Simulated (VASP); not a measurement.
# MgO (Fm-3m) in VASP: further runs

MgO is run at these levels: PBE; tasks: single point.

Everything below comes from runs of VASP 6.6.1. Logs are shortened: lines on timing, memory, paths and dates and some standing lists are left out, and cuts for length are marked.

## 1. The cell of the first run

Symmetry: Fm-3m, No. 225, cubic system. The conventional cell has a = 4.254 Å, b = 4.254 Å, c = 4.254 Å, α = 90.00°, β = 90.00°, γ = 90.00°. Mg (site symmetry m-3m) has 6 O at 2.13 Å within 2.8 Å. O (site symmetry m-3m) has 6 Mg at 2.13 Å within 2.8 Å.

## 2. Single point, PBE

INCAR

```
SYSTEM = MgO
PREC = Accurate ; ENCUT = 600
EDIFF = 1E-6 ; ISMEAR = 0
SIGMA = 0.01 ; LREAL = .False.
LASPH = .True. ; NELM = 120
ALGO = Normal ; ISIF = 2
LWAVE = .False. ; LCHARG = .False.
GGA = PE ; NBANDS = 11
GGA_COMPAT = .False.
```

KPOINTS

```
Automatic mesh
0
Gamma
  12 12 12
  0 0 0
```

POSCAR

```
MgO
1.0
    0.0000000000      2.1268740647      2.1268740647
    2.1268740647      0.0000000000      2.1268740647
    2.1268740647      2.1268740647      0.0000000000
Mg O
1 1
Direct
    0.0000000000      0.0000000000      0.0000000000
    0.5000000000      0.5000000000      0.5000000000
```

Potentials or basis: VASP PAW PBE potentials, release 64 (Mg, O).

The run is started by

```bash
> cat potpaw_PBE.64/Mg/POTCAR potpaw_PBE.64/O/POTCAR > POTCAR
> mpirun -np 1 vasp_std > vasp.out
```

OUTCAR:

```text
SYSTEM = MgO
   PREC = Accurate
   ENCUT = 600
   EDIFF = 1E-6
   ISMEAR = 0
   LREAL = .False.
   LASPH = .True.
   NELM = 120
   ISIF = 2
   GGA = PE

 ion  position               nearest neighbor table
   1  0.000  0.000  0.000-   2 2.13   2 2.13   2 2.13   2 2.13   2 2.13   2 2.13
   2  0.500  0.500  0.500-   1 2.13   1 2.13   1 2.13   1 2.13   1 2.13   1 2.13

  LATTYP: Found a face centered cubic cell.
 ALAT       =     4.2537481294

  Lattice vectors:

 A1 = (   0.0000000000,   2.1268740647,   2.1268740647)
 A2 = (   2.1268740647,   0.0000000000,   2.1268740647)
 A3 = (   2.1268740647,   2.1268740647,   0.0000000000)

Analysis of symmetry for initial positions (statically):
=====================================================================
 Subroutine PRICEL returns:
 Original cell was already a primitive cell.

 Routine SETGRP: Setting up the symmetry group for a
 face centered cubic supercell.

 Subroutine GETGRP returns: Found 48 space group operations
 (whereof 48 operations were pure point group operations)
 out of a pool of 48 trial point group operations.

The static configuration has the point symmetry O_h .

Analysis of symmetry for dynamics (positions and initial velocities):
=====================================================================
 Subroutine PRICEL returns:
 Original cell was already a primitive cell.

 Routine SETGRP: Setting up the symmetry group for a
 face centered cubic supercell.

 Subroutine GETGRP returns: Found 48 space group operations
 (whereof 48 operations were pure point group operations)
 out of a pool of 48 trial point group operations.

The dynamic configuration has the point symmetry O_h .

 Subroutine INISYM returns: Found 48 space group operations
 (whereof 48 operations are pure point group operations),
 and found     1 'primitive' translations

----------------------------------------------------------------------------------------

                                     Primitive cell

  volume of cell :      19.2422

  direct lattice vectors                    reciprocal lattice vectors
     0.000000000  2.126874065  2.126874065    -0.235086792  0.235086792  0.235086792
     2.126874065  0.000000000  2.126874065     0.235086792 -0.235086792  0.235086792
     2.126874065  2.126874065  0.000000000     0.235086792  0.235086792 -0.235086792

  length of vectors
     3.007854148  3.007854148  3.007854148     0.407182267  0.407182267  0.407182267

  position of ions in fractional coordinates (direct lattice)
     0.000000000  0.000000000  0.000000000
     0.500000000  0.500000000  0.500000000

  ion indices of the primitive-cell ions
   primitive index   ion index
                 1           1
                 2           2

----------------------------------------------------------------------------------------

 KPOINTS: Automatic mesh

Automatic generation of k-mesh.
 Grid dimensions read from file:
 generate k-points for:   12   12   12

 Generating k-lattice:

  Cartesian coordinates                     Fractional coordinates (reciprocal lattice)
    -0.019590566  0.019590566  0.019590566     0.083333333  0.000000000  0.000000000
     0.019590566 -0.019590566  0.019590566     0.000000000  0.083333333  0.000000000
     0.019590566  0.019590566 -0.019590566     0.000000000  0.000000000  0.083333333

  Length of vectors
     0.033931856  0.033931856  0.033931856

  Shift w.r.t. Gamma in fractional coordinates (k-lattice)
     0.000000000  0.000000000  0.000000000

 Subroutine IBZKPT returns following result:
 ===========================================

 Found     72 irreducible k-points:

 Following reciprocal coordinates:
            Coordinates               Weight
  0.000000  0.000000  0.000000      1.000000
  0.083333  0.000000  0.000000      8.000000
  0.166667  0.000000  0.000000      8.000000
  0.250000  0.000000  0.000000      8.000000
  0.333333  0.000000  0.000000      8.000000
  0.416667  0.000000  0.000000      8.000000
[... 16 lines left out ...]
  0.500000  0.166667  0.000000     24.000000
 -0.416667  0.166667  0.000000     24.000000
 [... further k-points ...]
   k-points           NKPTS =     72   k-points in BZ     NKDIM =     72   number of bands    NBANDS=     11
   number of dos      NEDOS =    301   number of ions     NIONS =      2
   total plane-waves  NPLWV =  13824
   dimension x,y,z NGX =    24 NGY =   24 NGZ =   24
   dimension x,y,z NGXF=    48 NGYF=   48 NGZF=   48
   ions per type =               1   1
   NGX,Y,Z   is equivalent  to a cutoff of  13.26, 13.26, 13.26 a.u.
   NGXF,Y,Z  is equivalent  to a cutoff of  26.53, 26.53, 26.53 a.u.
 SYSTEM =  MgO
   PREC   = accura    normal or accurate (medium, high low for compatibility)
   ISTART =      0    job   : 0-new  1-cont  2-samecut
   ICHARG =      2    charge: 1-file 2-atom 10-const
   ISPIN  =      1    spin polarized calculation?
   LNONCOLLINEAR =      F non collinear calculations
   LSORBIT =      F    spin-orbit coupling
   LASPH  =      T    aspherical Exc in radial PAW
   ENCUT  =  600.0 eV  44.10 Ry    6.64 a.u.   6.01  6.01  6.01*2*pi/ulx,y,z
   NELM   =    120;   NELMIN=  2; NELMDL= -5     # of ELM steps
   EDIFF  = 0.1E-05   stopping-criterion for ELM
   LREAL  =      F    real-space projection
   EDIFFG = 0.1E-04   stopping-criterion for IOM
   NSW    =      0    number of steps for IOM
   IBRION =     -1    ionic relax: 0-MD 1-quasi-New 2-CG
   NFREE  =      0    steps in history (QN), initial steepest desc. (CG)
   ISIF   =      2    stress and relaxation
   ISYM   =      2    0-nonsym 1-usesym 2-fastsym
   POTIM  = 0.5000    time-step for ionic-motion
   TEBEG  =    0.0;   TEEND  =   0.0 temperature during run
   PSTRESS=    0.0 pullay stress
   NELECT =       8.0000    total number of electrons
   NUPDOWN=      -1.0000    fix difference up-down
   EMIN   =  10.00;   EMAX   =-10.00  energy-range for DOS
   EFERMI =   0.00;   METHOD = LEGACY
   ISMEAR =     0;   SIGMA  =   0.01  broadening in eV -4-tet -1-fermi 0-gaus
   EFERMI_NEDOS =   21; number of points for ismear=-14 and -15
   IALGO  =     38    algorithm
   IMIX   =      4    mixing-type and parameters
     AMIX     =   0.40;   BMIX     =  1.00
     AMIX_MAG =   1.60;   BMIX_MAG =  1.00
  volume/ion in A,a.u.               =       9.62        64.93
  Fermi-wavevector in a.u.,A,eV,Ry     =   1.221855  2.308971 20.312545  1.492930
  Thomas-Fermi vector in A             =   2.357023
   LORBIT       =      0    0 simple, 1 ext, 2 COOP (PROOUT), +10 PAW based schemes
   GGA     = PE    functional components
   LHFCALC =     F    Hartree Fock is set to
   AEXX    =    0.0000 exact exchange contribution
   IVDW    =     0    specifies the selected vdW correction
   LEPSILON=     F    determine dielectric tensor
   LRPA    =     F    only Hartree local field effects (RPA)
 non-spin polarized calculation
 Gauss-broadening in eV      SIGMA  =   0.01
  energy-cutoff  :      600.00
  volume of cell :       19.24
 maximum number of plane-waves:       654
   NGX = 13   NGY = 13   NGZ = 13

 number of electron       8.0000004 magnetization

 Free energy of the ion-electron system (eV)
  ---------------------------------------------------
  ext. energy  EPLUGINS =         0.00000000
  ---------------------------------------------------
  free energy    TOTEN  =       -11.91485617 eV

  energy without entropy =      -11.91485617  energy(sigma->0) =      -11.91485617

 E-fermi :   3.0749     XC(G=0): -10.9395

 val. band max:        2.9668536034   @ k =   0.0000   0.0000   0.0000
 cond. band min:       7.4119377423   @ k =   0.0000   0.0000   0.0000
 fundamental gap:      4.4450841388
 Fermi energy:         3.0749277341

 k-point     1 :       0.0000    0.0000    0.0000
  band No.  band energies     occupation
      1     -14.1471      2.00000
      2       2.9669      2.00000
      3       2.9669      2.00000
      4       2.9669      2.00000
      5       7.4119      0.00000
      6      18.6008      0.00000
      7      18.6008      0.00000
      8      18.6008      0.00000
      9      22.4385      0.00000
     10      24.1809      0.00000
     11      24.1809      0.00000

 k-point     2 :       0.0833    0.0000    0.0000
  band No.  band energies     occupation
      1     -14.0770      2.00000
      2       2.4992      2.00000
      3       2.9219      2.00000
      4       2.9219      2.00000
      5       7.8708      0.00000
      6      17.6482      0.00000
      7      18.7635      0.00000
      8      18.7635      0.00000
      9      23.5827      0.00000
     10      23.5827      0.00000
     11      23.6747      0.00000

 k-point     3 :       0.1667    0.0000    0.0000
  band No.  band energies     occupation
      1     -13.8790      2.00000
      2       1.4801      2.00000
      3       2.8015      2.00000
      4       2.8015      2.00000
      5       8.8389      0.00000
      6      16.2766      0.00000
      7      19.1397      0.00000
      8      19.1397      0.00000
      9      22.8435      0.00000
     10      22.8435      0.00000
     11      24.8175      0.00000

 k-point     4 :       0.2500    0.0000    0.0000
  band No.  band energies     occupation
      1     -13.5911      2.00000
      2       0.3635      2.00000
      3       2.6436      2.00000
      4       2.6436      2.00000
      5       9.7881      0.00000
      6      15.3536      0.00000
      7      19.3760      0.00000
      8      19.3760      0.00000
      9      22.7785      0.00000
     10      22.7785      0.00000
     11      24.4748      0.00000
[... 239 lines left out ...]
 k-point    22 :       0.4167    0.1667    0.0000
  band No.  band energies     occupation
      1     -13.0573      2.00000
      2      -0.6949      2.00000
      3       1.8321      2.00000
      4       2.1818      2.00000
      5      11.5357      0.00000
      6      14.4887      0.00000
      7      17.2713      0.00000
      8      19.7610      0.00000
      9      21.8225      0.00000
     10      25.8848      0.00000
     11      27.0675      0.00000

 k-point    23 :       0.5000    0.1667    0.0000
  band No.  band energies     occupation
      1     -12.8815      2.00000
      2      -1.0850      2.00000
      3       1.5799      2.00000
      4       2.1614      2.00000
      5      11.7533      0.00000
      6      14.8741      0.00000
      7      16.9104      0.00000
      8      19.6180      0.00000
      9      22.5547      0.00000
     10      25.9683      0.00000
     11      26.8321      0.00000

 k-point    24 :      -0.4167    0.1667    0.0000
  band No.  band energies     occupation
      1     -12.8544      2.00000
      2      -1.1281      2.00000
      3       1.4446      2.00000
      4       2.2201      2.00000
      5      11.8143      0.00000
      6      15.0196      0.00000
      7      16.8510      0.00000
      8      19.5752      0.00000
      9      23.2598      0.00000
     10      24.9870      0.00000
     11      26.6781      0.00000

 [... further k-points ...]

------------------------ aborting loop because EDIFF is reached ----------------------------------------

  FORCE on cell =-STRESS in cart. coord.  units (eV):
  Direction    XX          YY          ZZ          XY          YZ          ZX
  --------------------------------------------------------------------------------------
  -------------------------------------------------------------------------------------
  Total       -0.1226646     -0.1226646     -0.1226646      0.0000000     -0.0000000      0.0000000
  in kB      -10.2134981    -10.2134981    -10.2134981      0.0000000     -0.0000000      0.0000000
  external PRESSURE =     -10.2134981 kB  Pullay stress =       0.0000000 kB

 VOLUME and BASIS-vectors are now :
 -----------------------------------------------------------------------------
  energy-cutoff  :      600.00
  volume of cell :       19.24
      direct lattice vectors                 reciprocal lattice vectors
     0.000000000  2.126874065  2.126874065    -0.235086792  0.235086792  0.235086792
     2.126874065  0.000000000  2.126874065     0.235086792 -0.235086792  0.235086792
     2.126874065  2.126874065  0.000000000     0.235086792  0.235086792 -0.235086792

 POSITION                                       TOTAL-FORCE (eV/Angst)
 -----------------------------------------------------------------------------------
      0.00000      0.00000      0.00000        -0.000000     -0.000000      0.000000
      2.12687      2.12687      2.12687         0.000000      0.000000     -0.000000
 -----------------------------------------------------------------------------------
    total drift:                               -0.000000     -0.000000      0.000000

  FREE ENERGIE OF THE ION-ELECTRON SYSTEM (eV)
  ---------------------------------------------------
  free  energy   TOTEN  =       -11.9148561671 eV

  energy  without entropy=      -11.9148561671  energy(sigma->0) =      -11.91485617
```

Wall time 13 s (1 thread of Intel Xeon 8481C, shared host); peak memory 0.15 GiB.

What came out:

* Free energy: -11.9149 eV
* Pressure: -1.0 GPa
* Band gap on the k mesh: 4.45 eV

A k mesh can miss the band edges.

## 3. Single point, PBE (10.20 Å³/atom)

This run uses another cell than the first one, of 10.20 Å³/atom.

INCAR

```
PREC = Accurate
ENCUT = 600
EDIFF = 1E-6
ISMEAR = 0
SIGMA = 0.02
LREAL = False
LASPH = True
NELM = 120
ALGO = Normal
ISIF = 2
LWAVE = False
LCHARG = False
GGA = PE
NBANDS = 11
GGA_COMPAT = False
```

KPOINTS

```
Automatic mesh
0
Gamma
  10 10 10
```

POSCAR

```
MgO
1.0
    0.0000000000      2.1685658345      2.1685658345
    2.1685658345      0.0000000000      2.1685658345
    2.1685658345      2.1685658345      0.0000000000
Mg O
1 1
Direct
    0.0000000000      0.0000000000      0.0000000000
    0.5000000000      0.5000000000      0.5000000000
```

Potentials or basis: VASP PAW PBE potentials, release 64 (Mg, O).

The run is started by

```bash
> cat potpaw_PBE.64/Mg/POTCAR potpaw_PBE.64/O/POTCAR > POTCAR
> mpirun -np 1 vasp_std > vasp.out
```

Run time: 14 s. Hardware: 1 thread of Intel Xeon (Emerald Rapids), shared host; peak memory 0.16 GiB.

It converged, with:

- Free energy: -11.8814 eV
- Pressure: -8.7 GPa
- Band gap on the k mesh: 3.92 eV

Levels at points of the mesh, in eV from the valence-band top:
| k point | band 1 | band 2 | band 3 | band 4 | band 5 | band 6 | band 7 | band 8 |
| --- | --- | --- | --- | --- | --- | --- | --- | --- |
| (0.00, 0.00, 0.00) | -16.84 | 0.00 | 0.00 | 0.00 | 3.92 | 15.30 | 15.30 | 15.30 |
| (0.50, 0.00, 0.00) | -15.76 | -4.25 | -0.56 | -0.56 | 7.35 | 11.62 | 15.42 | 15.42 |
| (0.50, 0.50, 0.00) | -15.53 | -3.73 | -1.23 | -1.23 | 9.00 | 9.05 | 12.19 | 17.67 |

Caveat: the cell stands under tension. As with any semilocal functional, this PBE gap is likely too small.

## 4. Single point, PBE (9.04 Å³/atom)

This run uses another cell than the first one, of 9.04 Å³/atom.

INCAR

```
SYSTEM = MgO
ALGO = Normal
EDIFF = 1E-6
ENCUT = 600
GGA = PE
GGA_COMPAT = .False.
ISIF = 2
ISMEAR = 0
LASPH = .True.
LCHARG = .False.
LREAL = .False.
LWAVE = .False.
NBANDS = 11
NELM = 120
PREC = Accurate
SIGMA = 0.02
```

KPOINTS

```
k-points
0
Gamma
  10 10 10
  0 0 0
```

POSCAR

```
MgO
1.0
    0.0000000000      2.0834349280      2.0834349280
    2.0834349280      0.0000000000      2.0834349280
    2.0834349280      2.0834349280      0.0000000000
Mg O
1 1
Direct
    0.0000000000      0.0000000000      0.0000000000
    0.5000000000      0.5000000000      0.5000000000
```

The run is started by

```bash
> cat potpaw_PBE.64/Mg/POTCAR potpaw_PBE.64/O/POTCAR > POTCAR
> mpirun -np 1 vasp_std > vasp.out
```

Wall time 6.1 s (1 thread of Intel Xeon 8481C, shared host); peak memory 0.15 GiB.

It converged, with:

| Property | Result |
| --- | --- |
| Free energy | -11.8832 eV |
| Pressure | 9.5 GPa |
| Band gap on the k mesh | 5.05 eV |

Levels at points of the mesh, in eV from the valence-band top:
```tsv
k point	band 1	band 2	band 3	band 4	band 5	band 6	band 7	band 8
(0.00, 0.00, 0.00)	-17.43	0.00	0.00	0.00	5.05	15.99	15.99	15.99
(0.50, 0.00, 0.00)	-16.06	-4.76	-0.69	-0.69	8.11	12.98	16.65	16.65
(0.50, 0.50, 0.00)	-15.80	-4.22	-1.39	-1.39	9.16	10.33	13.45	19.47
```

Caveat: the cell stands under pressure.

## 5. Single point, PBE (10.49 Å³/atom)

This run uses another cell than the first one, of 10.49 Å³/atom.

INCAR

```
PREC = Accurate
ENCUT = 600
EDIFF = 1E-6
ISMEAR = 0
SIGMA = 0.02
LREAL = False
LASPH = True
NELM = 120
ALGO = Normal
ISIF = 2
LWAVE = False
LCHARG = False
GGA = PE
NBANDS = 11
GGA_COMPAT = False
```

KPOINTS

```
regular mesh
0
Gamma
  10 10 10
```

POSCAR

```
MgO
1.0
    0.0000000000      2.1888339797      2.1888339797
    2.1888339797      0.0000000000      2.1888339797
    2.1888339797      2.1888339797      0.0000000000
Mg O
1 1
Direct
    0.0000000000      0.0000000000      0.0000000000
    0.5000000000      0.5000000000      0.5000000000
```

The run is started by

```bash
> cat potpaw_PBE.64/Mg/POTCAR potpaw_PBE.64/O/POTCAR > POTCAR
> mpirun -np 1 vasp_std > vasp.out
```

Wall time 14 s (1 thread of Intel Xeon 8481C, shared host); peak memory 0.16 GiB.

Results (log left out):

```
Free energy            : -11.8459 eV
Pressure               : -11.7 GPa
Band gap on the k mesh : 3.68 eV
```

Levels at points of the mesh, in eV from the valence-band top:
| k point | band 1 | band 2 | band 3 | band 4 | band 5 | band 6 | band 7 | band 8 | band 9 |
| --- | --- | --- | --- | --- | --- | --- | --- | --- | --- |
| (0.00, 0.00, 0.00) | -16.71 | 0.00 | 0.00 | 0.00 | 3.68 | 15.14 | 15.14 | 15.14 | 18.76 |
| (0.50, 0.00, 0.00) | -15.70 | -4.14 | -0.54 | -0.54 | 7.19 | 11.32 | 15.15 | 15.15 | 19.22 |
| (0.50, 0.50, 0.00) | -15.48 | -3.63 | -1.19 | -1.19 | 8.77 | 8.96 | 11.92 | 17.28 | 17.28 |

Caveat: the cell stands under tension. Expect the measured gap to be larger: semilocal functionals such as PBE lack the derivative discontinuity.

## 6. Summary

| cell | k mesh | smearing | gap on the mesh (eV) | pressure (GPa) |
| --- | --- | --- | --- | --- |
| a = 3.008 Å, angles 60.0°, 2 atoms | 12 × 12 × 12 | gaussian 0.01 eV | 4.45 | -1.0 |
| a = 3.067 Å, angles 60.0°, 2 atoms | 10 × 10 × 10 | gaussian 0.02 eV | 3.92 | -8.7 |
| a = 2.946 Å, angles 60.0°, 2 atoms | 10 × 10 × 10 | gaussian 0.02 eV | 5.05 | 9.5 |
| a = 3.095 Å, angles 60.0°, 2 atoms | 10 × 10 × 10 | gaussian 0.02 eV | 3.68 | -11.7 |

Alike in all rows: task single point; level PBE; potentials or basis VASP PAW PBE potentials, release 64 (Mg, O); no spin polarisation; cutoff (eV) 600.

Caveats: the cell stands under tension (at least some runs); the cell stands under pressure (at least some runs).

Absolute energies hang on the potentials; compare differences alone.
